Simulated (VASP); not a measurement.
## C: single point with PBE

The system is C.

```xyz
8
Lattice="2.4666 0.0000 0.0000 0.0000 4.2721 0.0000 0.0000 0.0000 8.6128" Properties=species:S:1:pos:R:3 pbc="T T T"
C     1.2333    2.8478    4.3064
C     0.0000    3.5603    4.3064
C     1.2333    0.7118    0.0000
C     0.0000    1.4243    0.0000
C     0.0000    2.8478    0.0000
C     1.2333    3.5603    0.0000
C     0.0000    0.7118    4.3064
C     1.2333    1.4243    4.3064
```

This cell differs from its parent crystal: strain along c alone, the other axes held: +1.0 %, then relaxed in part.

| Quantity | Value |
| --- | --- |
| Program | VASP 6.6.1 |
| Task | single point |
| Functional | PBE |
| Potentials or basis | VASP PAW PBE potentials, release 64 (C) |
| Cutoff | 520 eV |
| k mesh | 14 × 8 × 4 |
| Occupations | gaussian, width 0.1 eV |
| Spin | no spin polarisation |
| Dipole correction | no |
| Further INCAR settings | ALGO = Normal; EDIFF = 1e-06; NBANDS = 26 |

- Pressure: 0.3 GPa

Stress tensor (GPa, compression positive):
```
 0.70  0.00  0.00
 0.00  0.36  0.00
 0.00  0.00 -0.02
```

It took 3.2 min on 1 thread of Intel(R) Xeon(R) Platinum 8259CL CPU @ 2.50GHz (Skylake/Cascade Lake), on a shared host, peak memory 0.31 GiB.

Caveat: the cell differs from its parent crystal (strain along c alone, the other axes held: +1.0 %, then relaxed in part); this functional lacks dispersion, which binds layers or chains, so the pressure and a relaxed spacing across them are unreliable.
